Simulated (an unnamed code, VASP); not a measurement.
Given: the input of a run of the unnamed code on CuO.

input.yaml

```yaml
crystal:
  lattice:
    - [0.0, 2.32725273, 2.32725273]
    - [2.32725273, 0.0, 2.32725273]
    - [2.32725273, 2.32725273, 0.0]
  atoms:
    - { symbol: Cu, position: [0.0, 0.0, 0.0] }
    - { symbol: O, position: [0.25, 0.25, 0.25] }
kpoints:
  mp_grid: { grid: [8, 8, 8] }
scf:
  occupations: { method: fermi_dirac, width: 0.05 }
hamiltonian:
  xc: lda
  pseudopotentials: { kind: all_electron, lapw: { basis_error: 0.002 } }
output:
  forces: true
  stress: true
relax:
  f_tol: 0.005
  max_steps: 60
  cell: {}
```

Potentials or basis: all-electron LAPW, scalar-relativistic.

Launch:

```sh
$ dft run input.yaml --threads 1 --pin off --max-ram 3072MiB --backend cpu --events-out ev --progress --plain --runs-dir out
```

Q: Translate it to VASP 6.6.1. Potentials there: VASP PAW LDA potentials, release 64 (Cu, O).

A: As run (the cutoff follows the program's own potentials):

Contents of INCAR:

```
SYSTEM = CuO
ALGO = Normal ; EDIFF = 1E-6
EDIFFG = -0.005 ; ENCUT = 600
GGA = CA ; IBRION = 2
ISIF = 3 ; ISMEAR = -1
LASPH = .True. ; LCHARG = .False.
LREAL = .False. ; LWAVE = .False.
NELM = 80 ; NSW = 80
PREC = Accurate ; SIGMA = 0.05
```

Contents of KPOINTS:

```
k-points
0
Gamma
  8 8 8
  0 0 0
```

POSCAR

```
CuO
1.0
    0.0000000000      2.3272527300      2.3272527300
    2.3272527300      0.0000000000      2.3272527300
    2.3272527300      2.3272527300      0.0000000000
Cu O
1 1
Direct
    0.0000000000      0.0000000000      0.0000000000
    0.2500000000      0.2500000000      0.2500000000
```

Potentials or basis: VASP PAW LDA potentials, release 64 (Cu, O).

Command:

```sh
$ cat potpaw_LDA.64/Cu/POTCAR potpaw_LDA.64/O/POTCAR > POTCAR
$ mpirun -np 1 vasp_std > vasp.out
```

Both were run:

|  | VASP | unnamed code | unnamed code less VASP |
| --- | --- | --- | --- |
| relaxed volume (Å³/atom) | 10.62 | 10.60 | -0.026 |
| relaxed cell length with the largest relative difference (Å) | 3.109 | 3.107 | -0.0025 |

LDA's correlation is that of Perdew and Zunger in VASP and of Perdew and Wang (1992) in the unnamed code. The unnamed code ran all-electron here, and VASP with PAW potentials.

Noted on VASP's run: the volume moved by over 15 %. Noted on the unnamed code's run: the k mesh is thin for a metal, which can move the energy by tens of meV per atom; the volume moved by over 15 %.

Run times:

- unnamed code: 70 s of wall time on 1 thread of an AMD EPYC (Zen 3), started by `dft run input.yaml --threads 1 --pin off --max-ram 3072MiB --backend cpu --events-out ev --progress --plain --runs-dir out`.

Each run was timed once on a shared host, so it is rough. The unnamed code's time covers its whole relaxation, of 6 steps. The unnamed code was a development build. These times show the scale of the cost.
